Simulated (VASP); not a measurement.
# ZnS (F-43m) in VASP: notebook

Runs on ZnS. Level: LDA. Tasks: relaxation of cell and atoms, single point.

Program: VASP 6.6.1. These are calculated values, not measurements. Logs are shortened: lines on timing, memory, paths and dates and some standing lists are left out, and cuts for length are marked.

## (1) The cell of the first run

Symmetry: F-43m, No. 216, cubic system. Conventional cell: a = 5.410 Å, b = 5.410 Å, c = 5.410 Å, α = 90.00°, β = 90.00°, γ = 90.00°. Within 3.1 Å of Zn (site symmetry -43m) lie 4 S at 2.34 Å. Within 3.1 Å of S (site symmetry -43m) lie 4 Zn at 2.34 Å.

## (2) Relaxation of cell and atoms, LDA

Input file INCAR:

```
  ALGO = Normal
  EDIFF = 1E-7
  EDIFFG = -0.002
  ENCUT = 500
  GGA = CA
  GGA_COMPAT = F
  IBRION = 2
  ISIF = 3
  ISMEAR = 0
  LASPH = T
  LCHARG = F
  LREAL = F
  LWAVE = F
  NELM = 120
  NELMIN = 4
  NSW = 100
  PREC = Accurate
  SIGMA = 0.02
```

Input file KPOINTS:

```
k-points
0
Gamma
  8 8 8
```

Input file POSCAR:

```
ZnS
1.0
    0.0000000000      2.7050000000      2.7050000000
    2.7050000000      0.0000000000      2.7050000000
    2.7050000000      2.7050000000      0.0000000000
Zn S
1 1
Direct
    0.0000000000      0.0000000000      0.0000000000
    0.2500000000      0.2500000000      0.2500000000
```

Potentials or basis: VASP PAW LDA potentials, release 64 (Zn, S).

Run with:

```bash
$ cat potpaw_LDA.64/Zn/POTCAR potpaw_LDA.64/S/POTCAR > POTCAR
$ mpirun -np 1 vasp_std > vasp.out
```

OUTCAR:

```text
EDIFF = 1E-7
   EDIFFG = -0.002
   ENCUT = 500
   GGA = CA
   IBRION = 2
   ISIF = 3
   ISMEAR = 0
   LASPH = T
   LREAL = F
   NELM = 120
   NELMIN = 4
   NSW = 100
   PREC = Accurate

 ion  position               nearest neighbor table
   1  0.000  0.000  0.000-   2 2.34   2 2.34   2 2.34   2 2.34
   2  0.250  0.250  0.250-   1 2.34   1 2.34   1 2.34   1 2.34

  LATTYP: Found a face centered cubic cell.
 ALAT       =     5.4100000000

  Lattice vectors:

 A1 = (   0.0000000000,   2.7050000000,   2.7050000000)
 A2 = (   2.7050000000,   0.0000000000,   2.7050000000)
 A3 = (   2.7050000000,   2.7050000000,   0.0000000000)

Analysis of symmetry for initial positions (statically):
=====================================================================
 Subroutine PRICEL returns:
 Original cell was already a primitive cell.

 Routine SETGRP: Setting up the symmetry group for a
 face centered cubic supercell.

 Subroutine GETGRP returns: Found 24 space group operations
 (whereof 24 operations were pure point group operations)
 out of a pool of 48 trial point group operations.

The static configuration has the point symmetry T_d .

Analysis of symmetry for dynamics (positions and initial velocities):
=====================================================================
 Subroutine PRICEL returns:
 Original cell was already a primitive cell.

 Routine SETGRP: Setting up the symmetry group for a
 face centered cubic supercell.

 Subroutine GETGRP returns: Found 24 space group operations
 (whereof 24 operations were pure point group operations)
 out of a pool of 48 trial point group operations.

The dynamic configuration has the point symmetry T_d .

 Subroutine INISYM returns: Found 24 space group operations
 (whereof 24 operations are pure point group operations),
 and found     1 'primitive' translations

----------------------------------------------------------------------------------------

                                     Primitive cell

  volume of cell :      39.5851

  direct lattice vectors                    reciprocal lattice vectors
     0.000000000  2.705000000  2.705000000    -0.184842884  0.184842884  0.184842884
     2.705000000  0.000000000  2.705000000     0.184842884 -0.184842884  0.184842884
     2.705000000  2.705000000  0.000000000     0.184842884  0.184842884 -0.184842884

  length of vectors
     3.825447686  3.825447686  3.825447686     0.320157266  0.320157266  0.320157266

[... 102 lines left out ...]
  Fermi-wavevector in a.u.,A,eV,Ry     =   1.258892  2.378961 21.562629  1.584809
  Thomas-Fermi vector in A             =   2.392479
   LORBIT       =      0    0 simple, 1 ext, 2 COOP (PROOUT), +10 PAW based schemes
   GGA     = CA    functional components
   LHFCALC =     F    Hartree Fock is set to
   AEXX    =    0.0000 exact exchange contribution
   IVDW    =     0    specifies the selected vdW correction
   LEPSILON=     F    determine dielectric tensor
   LRPA    =     F    only Hartree local field effects (RPA)
 conjugate gradient relaxation of ions
 non-spin polarized calculation
 Gauss-broadening in eV      SIGMA  =   0.02
  energy-cutoff  :      500.00
  volume of cell :       39.59
 maximum number of plane-waves:      1036
   NGX = 13   NGY = 13   NGZ = 13

--------------------------------------- Ionic step        1  -------------------------------------------

 number of electron      17.9999998 magnetization

 Free energy of the ion-electron system (eV)
  ---------------------------------------------------
  ext. energy  EPLUGINS =         0.00000000
  ---------------------------------------------------
  free energy    TOTEN  =        -8.17297435 eV

  energy without entropy =       -8.17297435  energy(sigma->0) =       -8.17297435

------------------------ aborting loop because EDIFF is reached ----------------------------------------

  FORCE on cell =-STRESS in cart. coord.  units (eV):
  Direction    XX          YY          ZZ          XY          YZ          ZX
  --------------------------------------------------------------------------------------
  -------------------------------------------------------------------------------------
  Total       -1.1321162     -1.1321162     -1.1321162      0.0000000      0.0000000      0.0000000
  in kB      -45.8215527    -45.8215527    -45.8215527      0.0000000      0.0000000      0.0000000
  external PRESSURE =     -45.8215527 kB  Pullay stress =       0.0000000 kB
[... 59 lines left out ...]
--------------------------------------- Ionic step        3  -------------------------------------------

 number of electron      18.0000016 magnetization

 Free energy of the ion-electron system (eV)
  ---------------------------------------------------
  ext. energy  EPLUGINS =         0.00000000
  ---------------------------------------------------
  free energy    TOTEN  =        -8.20803559 eV

  energy without entropy =       -8.20803559  energy(sigma->0) =       -8.20803559

 E-fermi :   2.5873     XC(G=0): -10.3029

 val. band max:        2.4844878463   @ k =   0.0000   0.0000   0.0000
 cond. band min:       4.6313861669   @ k =   0.0000   0.0000   0.0000
 fundamental gap:      2.1468983206
 Fermi energy:         2.5873014276

 k-point     1 :       0.0000    0.0000    0.0000
  band No.  band energies     occupation
      1     -11.0412      2.00000
      2      -4.2588      2.00000
      3      -4.2588      2.00000
      4      -4.2588      2.00000
      5      -3.7092      2.00000
      6      -3.7092      2.00000
      7       2.4845      2.00000
      8       2.4845      2.00000
      9       2.4845      2.00000
     10       4.6314      0.00000
     11       8.6957      0.00000
     12       8.6957      0.00000
     13       8.6957      0.00000
[... 354 lines left out ...]
  band No.  band energies     occupation
      1      -9.8037      2.00000
      2      -4.1265      2.00000
      3      -4.0580      2.00000
      4      -3.7817      2.00000
      5      -3.6959      2.00000
      6      -3.3986      2.00000
      7      -2.8133      2.00000
      8      -0.1071      2.00000
      9       0.8532      2.00000
     10       7.3649      0.00000
     11       8.2102      0.00000
     12      10.3126      0.00000
     13      11.5067      0.00000

 [... further k-points ...]

------------------------ aborting loop because EDIFF is reached ----------------------------------------

  FORCE on cell =-STRESS in cart. coord.  units (eV):
  Direction    XX          YY          ZZ          XY          YZ          ZX
  --------------------------------------------------------------------------------------
  -------------------------------------------------------------------------------------
  Total       -0.0011192     -0.0011192     -0.0011192     -0.0000000      0.0000000      0.0000000
  in kB       -0.0481249     -0.0481249     -0.0481249     -0.0000000      0.0000000      0.0000000
  external PRESSURE =      -0.0481249 kB  Pullay stress =       0.0000000 kB
[... 17 lines left out ...]
  FREE ENERGIE OF THE ION-ELECTRON SYSTEM (eV)
  ---------------------------------------------------
  free  energy   TOTEN  =        -8.2080355944 eV

  energy  without entropy=       -8.2080355944  energy(sigma->0) =       -8.20803559

 reached required accuracy - stopping structural energy minimisation
```

OSZICAR:

```text
N       E                     dE             d eps       ncg     rms          rms(c)
DAV:   1     0.889434207818E+02    0.88943E+02   -0.90227E+03   754   0.161E+03
DAV:   2    -0.237922277240E+01   -0.91323E+02   -0.86796E+02   804   0.279E+02
DAV:   3    -0.851898469154E+01   -0.61398E+01   -0.61067E+01   939   0.744E+01
[... 29 lines left out ...]
DAV:   5    -0.820803446172E+01    0.37544E-03   -0.34351E-04  1160   0.407E-01    0.355E-02
DAV:   6    -0.820803534813E+01   -0.88641E-06   -0.12151E-04   764   0.152E-01    0.168E-02
DAV:   7    -0.820803593782E+01   -0.58969E-06   -0.68934E-06   939   0.725E-02    0.664E-03
DAV:   8    -0.820803558844E+01    0.34937E-06   -0.21180E-06   889   0.329E-02    0.644E-04
DAV:   9    -0.820803559437E+01   -0.59313E-08   -0.62315E-08   402   0.365E-03
   3 F= -.82080356E+01 E0= -.82080356E+01  d E =-.350612E-01
```

CONTCAR:

```text
ZnS
   1.00000000000000
     0.0000000000000000    2.6509420675269801    2.6509420675269801
     2.6509420675269801    0.0000000000000000    2.6509420675269801
     2.6509420675269801    2.6509420675269801    0.0000000000000000
  Zn              S
     1     1
Direct
     0.0000000000000000    0.0000000000000000    0.0000000000000000
     0.2500000000000000    0.2500000000000000    0.2500000000000000

  0.00000000E+00  0.00000000E+00  0.00000000E+00
  0.00000000E+00  0.00000000E+00  0.00000000E+00
```

It took 40 s on 1 thread of Intel Xeon (Emerald Rapids), shared host; peak memory 0.15 GiB.

What came out:

```
Free energy                           : -8.2080 eV
Relaxed volume                        : 18.63 Å³/atom
Relaxed cell                          : a = 3.749 Å, b = 3.749 Å, c = 3.749 Å, α = 60.00°, β = 60.00°, γ = 60.00°
Space group after relaxing (to 0.1 Å) : F-43m (No. 216)
Energy gained by relaxing             : 17.5 meV/atom
Ionic steps                           : 3
Pressure after relaxing               : 0.0 GPa
Band gap on the k mesh                : 2.15 eV
```

The path:
```csv
step,energy change (eV),largest force (eV/Å),pressure (GPa),volume (Å³)
1,0.0000,0.0000,-4.58,39.59
2,-0.0298,0.0000,2.03,36.43
3,-0.0351,0.0000,0.00,37.26
```

Final structure:
```
Zn S
1.0
     0.00000    2.65094    2.65094
     2.65094    0.00000    2.65094
     2.65094    2.65094    0.00000
Zn S
1 1
Direct
  0.00000 0.00000 0.00000
  0.25000 0.25000 0.25000
```

## (3) Single point, LDA

This run uses another cell than the first one, of 18.57 Å³/atom.

Input file INCAR:

```
PREC = Accurate
ENCUT = 500
EDIFF = 1E-6
ISMEAR = 0
SIGMA = 0.02
LREAL = False
LASPH = True
NELM = 120
ALGO = Normal
ISIF = 2
LWAVE = False
LCHARG = False
NBANDS = 16
GGA_COMPAT = False
```

Input file KPOINTS:

```
Automatic mesh
0
Gamma
  8 8 8
```

Input file POSCAR:

```
ZnS
1.0
    0.0000000000      2.6483185831      2.6483185831
    2.6483185831      0.0000000000      2.6483185831
    2.6483185831      2.6483185831      0.0000000000
Zn S
1 1
Direct
    0.0000000000      0.0000000000      0.0000000000
    0.2500000000      0.2500000000      0.2500000000
```

Potentials or basis: VASP PAW LDA potentials, release 64 (Zn, S).

Run with:

```bash
$ cat potpaw_LDA.64/Zn/POTCAR potpaw_LDA.64/S/POTCAR > POTCAR
$ mpirun -np 1 vasp_std > vasp.out
```

Wall time 17 s (1 thread of Intel Xeon 8481C, shared host); peak memory 0.14 GiB.

It converged, with:

- Free energy: -8.2074 eV
- Pressure: 0.2 GPa
- Band gap on the k mesh: 2.16 eV

Levels at points of the mesh, in eV from the valence-band top:
```tsv
k point	band 7	band 8	band 9	band 10	band 11	band 12
(0.00, 0.00, 0.00)	0.00	0.00	0.00	2.16	6.21	6.21
(0.50, 0.00, 0.00)	-5.78	-0.97	-0.97	3.23	6.76	6.76
(0.50, 0.50, 0.00)	-4.91	-2.47	-2.47	3.06	3.89	11.16
```
